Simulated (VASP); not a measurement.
# Ti6N in VASP: further runs, part 2 of 2

VASP 6.6.1. The steps go on from the part before.

## Step 4: Single point, LDA

Input file INCAR:

```
SYSTEM = Ti6N
PREC = Accurate ; ENCUT = 520
EDIFF = 1E-6 ; ISMEAR = 0
SIGMA = 0.1 ; LREAL = .False.
LASPH = .True. ; NELM = 120
ALGO = Normal ; ISIF = 2
LWAVE = .False. ; LCHARG = .False.
LDIPOL = .True. ; IDIPOL = 3
DIPOL = 0.5 0.5 0.351 ; NBANDS = 48
GGA_COMPAT = .False. ; NELMDL = -8
```

Input file KPOINTS:

```
regular mesh
0
Gamma
  9 6 1
  0 0 0
```

Input file POSCAR:

```
Ti6N
1.0
    2.8641158413      0.0000000000      0.0000000000
    0.0000000000      4.5353749559      0.0000000000
    0.0000000000      0.0000000000     21.1230259963
Ti N
6 1
Direct
    0.0000000000      0.7500000000      0.1893668076
    0.5000000000      0.2500000000      0.2285088806
    0.5000000000      0.7500000000      0.3067930266
    0.0000000000      0.2500000000      0.3448230015
   -0.2094642003      0.6278135100      0.4254970450
    0.3285050168      0.1152484021      0.4713524815
    0.8333333333      0.3500000000      0.4919885001
```

Potentials or basis: VASP PAW LDA potentials, release 64 (Ti_sv, N).

Launch:

```
$ cat potpaw_LDA.64/Ti_sv/POTCAR potpaw_LDA.64/N/POTCAR > POTCAR
$ mpirun -np 1 vasp_std > vasp.out
```

OUTCAR:

```text
SYSTEM = Ti6N
   PREC = Accurate
   ENCUT = 520
   EDIFF = 1E-6
   ISMEAR = 0
   LREAL = .False.
   LASPH = .True.
   NELM = 120
   ISIF = 2
   NELMDL = -8

 ion  position               nearest neighbor table
   1  0.000  0.750  0.189-   2 2.81   2 2.81   2 2.81   2 2.81   3 2.86   3 2.86
   2  0.500  0.250  0.229-   3 2.81   3 2.81   1 2.81   1 2.81   1 2.81   1 2.81   4 2.84   4 2.84

   3  0.500  0.750  0.307-   5 2.70   4 2.80   4 2.80   4 2.80   4 2.80   2 2.81   2 2.81   1 2.86
                             1 2.86
   4  0.000  0.250  0.345-   5 2.49   3 2.80   3 2.80   3 2.80   3 2.80   2 2.84   2 2.84   6 2.90

   5  0.791  0.628  0.425-   7 1.89   4 2.49   3 2.70   6 2.75   6 2.84   6 2.86
   6  0.329  0.115  0.471-   7 1.83   7 1.85   5 2.75   5 2.84   5 2.86   4 2.90
   7  0.833  0.350  0.492-   6 1.83   6 1.85   5 1.89

  LATTYP: Found a simple orthorhombic cell.
 ALAT       =     2.8641158413
 B/A-ratio  =     1.5835165919
 C/A-ratio  =     7.3750599371

  Lattice vectors:

 A1 = (   2.8641158413,   0.0000000000,   0.0000000000)
 A2 = (   0.0000000000,   4.5353749559,   0.0000000000)
 A3 = (   0.0000000000,   0.0000000000,  21.1230259963)

Analysis of symmetry for initial positions (statically):
=====================================================================
 Subroutine PRICEL returns:
 Original cell was already a primitive cell.

 Routine SETGRP: Setting up the symmetry group for a
 simple orthorhombic supercell.

 Subroutine GETGRP returns: Found  1 space group operations
 (whereof  1 operations were pure point group operations)
 out of a pool of  8 trial point group operations.

The static configuration has the point symmetry C_1 .

Analysis of symmetry for dynamics (positions and initial velocities):
=====================================================================
 Subroutine PRICEL returns:
 Original cell was already a primitive cell.

 Routine SETGRP: Setting up the symmetry group for a
 simple orthorhombic supercell.
[... 145 lines left out ...]
   LRPA    =     F    only Hartree local field effects (RPA)
 non-spin polarized calculation
 Gauss-broadening in eV      SIGMA  =   0.10
  energy-cutoff  :      520.00
  volume of cell :      274.38
 maximum number of plane-waves:      7421
 NGX is ok and might be reduce to    24
   NGX = 11   NGY = 17   NGZ = 79

 dipolmoment           0.000000      0.000000     -0.036893 electrons x Angstroem

 number of electron      77.0000001 magnetization

 dipolmoment           0.000000      0.000000      0.049300 electrons x Angstroem

 Free energy of the ion-electron system (eV)
  ---------------------------------------------------
  ext. energy  EPLUGINS =         0.00000000
  ---------------------------------------------------
  free energy    TOTEN  =       -58.74493044 eV

  energy without entropy =      -58.69856316  energy(sigma->0) =      -58.72174680

 E-fermi :   0.5486     XC(G=0):  -5.5051

 val. band max:        0.5411352046   @ k =   0.2222   0.5000   0.0000
 cond. band min:       0.5603634142   @ k =   0.2222  -0.3333   0.0000
 fundamental gap:      0.0192282096
 Fermi energy:         0.5486314799

 k-point     1 :       0.0000    0.0000    0.0000
  band No.  band energies     occupation
      1     -55.6972      2.00000
      2     -55.4967      2.00000
      3     -55.3597      2.00000
      4     -55.2875      2.00000
      5     -55.1325      2.00000
      6     -54.9685      2.00000
[... 1213 lines left out ...]
     47       2.1589      0.00000
     48       2.3607      0.00000

 [... further k-points ...]

------------------------ aborting loop because EDIFF is reached ----------------------------------------

 vacuum level on the upper side and lower side of the slab       (xc-potential included)         0.201        -0.506

  FORCE on cell =-STRESS in cart. coord.  units (eV):
  Direction    XX          YY          ZZ          XY          YZ          ZX
  --------------------------------------------------------------------------------------
  -------------------------------------------------------------------------------------
  Total        1.6481457     -1.0356766     -1.0602722      0.0748304      1.1290229      0.1063957
  in kB        9.6237932     -6.0474857     -6.1911031      0.4369472      6.5925500      0.6212618
  external PRESSURE =      -0.8715985 kB  Pullay stress =       0.0000000 kB

 VOLUME and BASIS-vectors are now :
 -----------------------------------------------------------------------------
  energy-cutoff  :      520.00
  volume of cell :      274.38
      direct lattice vectors                 reciprocal lattice vectors
     2.864115841  0.000000000  0.000000000     0.349147889  0.000000000  0.000000000
     0.000000000  4.535374956  0.000000000     0.000000000  0.220488936  0.000000000
     0.000000000  0.000000000 21.123025996     0.000000000  0.000000000  0.047341702

 POSITION                                       TOTAL-FORCE (eV/Angst)
 -----------------------------------------------------------------------------------
      0.00000      3.40153      4.00000         0.017476     -0.016908      0.427092
      1.43206      1.13384      4.82680        -0.028408     -0.081859      0.019986
      1.43206      3.40153      6.48040        -0.296099      0.139379     -0.494230
      0.00000      1.13384      7.28371         0.353441     -0.361604      0.059176
      2.26419      2.84737      8.98779        -0.001162      0.048595     -0.036319
      0.94088      0.52269      9.95639         0.001492     -0.126785     -0.053459
      2.38676      1.58738     10.39229        -0.046740      0.399182      0.077754
 -----------------------------------------------------------------------------------
    total drift:                                0.000245      0.000220      0.001344

  FREE ENERGIE OF THE ION-ELECTRON SYSTEM (eV)
  ---------------------------------------------------
  free  energy   TOTEN  =       -58.7449304404 eV

  energy  without entropy=      -58.6985631634  energy(sigma->0) =      -58.72174680

 vacuum level on the upper side and lower side of the slab         5.228         4.492
```

Run time: 15 min. Hardware: 1 thread of Oxide Virtual Turin-like, shared host; peak memory 0.42 GiB.

What came out:

```
Free energy            : -58.7449 eV
Largest force          : 0.593 eV/Å
Band gap on the k mesh : zero (an odd number of electrons rules out a gap without spin polarisation)
```

Forces in eV/Å, atoms in the order of the input:
```
Ti   0.017 -0.017  0.427
Ti  -0.028 -0.082  0.020
Ti  -0.296  0.139 -0.494
Ti   0.353 -0.362  0.059
Ti  -0.001  0.049 -0.036
Ti   0.001 -0.127 -0.053
N   -0.047  0.399  0.078
```

Levels at points of the mesh, in eV from the Fermi level:
```
           k point  band 34  band 35  band 36  band 37  band 38  band 39  band 40  band 41  band 42  band 43
(0.00, 0.00, 0.00)    -1.49    -0.57    -0.52    -0.27    -0.11     0.26     0.58     0.78     0.91     0.97
(0.00, 0.50, 0.00)    -0.82    -0.65    -0.52    -0.38    -0.04     0.07     0.24     0.46     0.53     0.80
```

## Step 5: Summary

| cell | gap on the mesh (eV) | largest force (eV/Å) |
| --- | --- | --- |
| as given, atomic positions A | none | 1.02 |
| as given, atomic positions B | none | 1.58 |
| as given, atomic positions C | none | 0.59 |

Alike in all rows: task single point; level LDA; potentials or basis VASP PAW LDA potentials, release 64 (Ti_sv, N); no spin polarisation; k mesh 9 × 6 × 1; cutoff (eV) 520; smearing gaussian 0.1 eV.

Total energies depend on the potentials used, so only differences within one code and one set of settings carry meaning.
